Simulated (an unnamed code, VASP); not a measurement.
**Two plane-wave programs on InSb**

```
CELL_PARAMETERS angstrom
0.00000 3.22551 3.22551
3.22551 0.00000 3.22551
3.22551 3.22551 0.00000
ATOMIC_POSITIONS crystal
In 0.00000 0.00000 0.00000
Sb 0.25000 0.25000 0.25000
```

Alike in both runs: functional LDA; k mesh 9 × 9 × 9; occupations fermi-dirac, width 0.1 eV; no spin polarisation.

The unnamed code relaxed the structure, and its values are those at the end. VASP's run is a single point on that final structure, the one shown.

```csv
,VASP,unnamed code
version,VASP 6.6.1,unnamed code
potentials or method,"VASP PAW LDA potentials, release 64 (In_d, Sb), cutoff 520 eV",PAW plane waves
valence electrons in the cell,18,28
```

|  | VASP | unnamed code | unnamed code less VASP |
| --- | --- | --- | --- |
| gap on the k mesh at the Fermi level (eV) | none | none | - |
| pressure (GPa) | 0.1 | 0.0 | -0.09 |

LDA's correlation is that of Perdew and Zunger in VASP and of Perdew and Wang (1992) in the unnamed code. A gap of «none» marks a metal or a gap that the smearing closes. VASP's potentials hold 18 valence electrons a cell and the unnamed code's 28, so a difference there can come from the potentials and not from the codes.

Spin-orbit coupling is off throughout.

Run times:

|  | unnamed code | VASP |
| --- | --- | --- |
| wall time | 3.2 s | not given |
| run on | 2 threads | 1 core |
| processor | AMD EPYC 9R45 (Zen 5) | AMD EPYC 7R13 |
| launch command | `dft run input.yaml --threads 2 --pin off --max-ram 5632MiB --backend cpu --events-out ev --progress --plain --runs-dir out` | `mpirun -np 1 vasp_std > vasp.out` |

Each run was timed once on a host shared with other jobs, which can slow it. The unnamed code's time covers its whole relaxation, of 4 steps. The unnamed code was a development build. These times show the scale of the cost.
